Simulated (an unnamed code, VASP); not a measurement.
# One calculation of CsSeI3, two programs

File INCAR:

```
SYSTEM = CsSeI3
PREC     = Accurate       ! precision mode
ENCUT    = 520            ! plane-wave cutoff, eV
EDIFF    = 1E-6           ! SCF threshold, eV
ISMEAR   = 0              ! smearing method
SIGMA    = 0.2699         ! smearing width, eV
LREAL    = .FALSE.        ! projectors in reciprocal space
LASPH    = .TRUE.         ! aspherical terms in the spheres
NELM     = 100            ! most SCF steps
ALGO     = Normal         ! electronic algorithm
ISIF     = 2              ! what is computed and relaxed
LWAVE    = .FALSE.        ! write WAVECAR
LCHARG   = .FALSE.        ! write CHGCAR
GGA      = PE             ! functional
NBANDS   = 47             ! bands
```

File KPOINTS:

```
regular mesh
0
G
  5 5 5
  0 0 0
```

POSCAR

```
CsSeI3
1.0
    4.0965090000      7.0953620000      0.0000000000
   -4.0965090000      7.0953620000      0.0000000000
    0.0000000000      0.0000000000      6.8315500000
Cs I Se
2 6 2
Direct
    0.3333000000      0.3334000000      0.2500000000
    0.6666000000      0.6667000000      0.7500000000
    0.1690000000      0.6620000000      0.7500000000
    0.3380000000      0.8310000000      0.2500000000
    0.1690000000      0.1690000000      0.7500000000
    0.8310000000      0.3380000000      0.2500000000
    0.6620000000      0.1690000000      0.7500000000
    0.8310000000      0.8310000000      0.2500000000
    0.0000000000      0.0000000000      0.0000000000
    0.0000000000      0.0000000000      0.5000000000
```

Input for the unnamed code:

```yaml
crystal:
  lattice:
    - [4.096509, 7.095362, 0.0]
    - [-4.096509, 7.095362, 0.0]
    - [0.0, 0.0, 6.83155]
  atoms:
    - { symbol: Cs, position: [0.3333, 0.3334, 0.25] }
    - { symbol: Cs, position: [0.6666, 0.6667, 0.75] }
    - { symbol: I, position: [0.169, 0.662, 0.75] }
    - { symbol: I, position: [0.338, 0.831, 0.25] }
    - { symbol: I, position: [0.169, 0.169, 0.75] }
    - { symbol: I, position: [0.831, 0.338, 0.25] }
    - { symbol: I, position: [0.662, 0.169, 0.75] }
    - { symbol: I, position: [0.831, 0.831, 0.25] }
    - { symbol: Se, position: [0.0, 0.0, 0.0] }
    - { symbol: Se, position: [0.0, 0.0, 0.5] }
  symmetry: { tolerance: 0.0003 }
kpoints:
  mp_grid: { grid: [5, 5, 5], shift: [0, 0, 0] }
  band_path:
    path:
      - [0.0, 0.0, 0.0]
      - [0.5, 1.0e-08, 0.0]
      - [0.66666668, 0.33333335, 0.0]
      - [0.0, 0.0, 0.0]
      - [0.0, 0.0, 0.5]
      - [0.5, 1.0e-08, 0.5]
      - [0.66666668, 0.33333335, 0.5]
      - [0.0, 0.0, 0.5]
      - [0.5, 1.0e-08, 0.5]
      - [0.5, 1.0e-08, 0.0]
      - [0.66666668, 0.33333335, 0.5]
    npoints: 6
magnetization:
  spin_polarized: false
scf:
  occupations: { method: gaussian, width: 0.2699 }
  lower_state_search: "off"
  max_iter: 200
hamiltonian:
  pseudopotentials: { kind: paw }
  xc: pbe
basis:
  ecutwfc: 420
  fft_grid_basis: typed
output:
  forces: true
  stress: true
  eigenvalues: true
  bader: true
  populations: true
  elf: true
  write_potential: true
  volumetric_format: npy
  dos:
    e_range: [-12, 8]
    de: 0.05
    projected: { site_lists: { Cs: [Cs], I: [I], Se: [Se] } }
checkpoint:
  read: saved_state
```

Alike in both runs: task single point; functional PBE; k mesh 5 × 5 × 5; occupations gaussian, width 0.2699 eV; no spin polarisation.

|  | VASP | unnamed code |
| --- | --- | --- |
| version | VASP 6.6.1 | unnamed code |
| potentials or method | VASP PAW PBE potentials, release 64 (Cs_sv, I, Se), cutoff 520 eV | PAW plane waves |
| valence electrons in the cell | 72 | 152 |

The unnamed code gave:

```
pressure (GPa)                                                : 2.4
traceless stress, the component that is largest in VASP (GPa) : 0.59
rms of the force components (eV/Å)                            : 0.392
```

Problem. Estimate VASP's values.

Solution. Pressure (GPa): 2.4; traceless stress, the component that is largest in VASP (GPa): 0.58; rms of the force components (eV/Å): 0.391.

Atom by atom the forces differ by 0.001 eV/Å (rms over components). The functional is the same, so the differences come from potentials, cutoffs and numerics. VASP's potentials hold 72 valence electrons a cell and the unnamed code's 152, so a difference there can come from the potentials and not from the codes. The unnamed code's warnings: structure snapped to symmetry.

Spin-orbit coupling is off throughout.
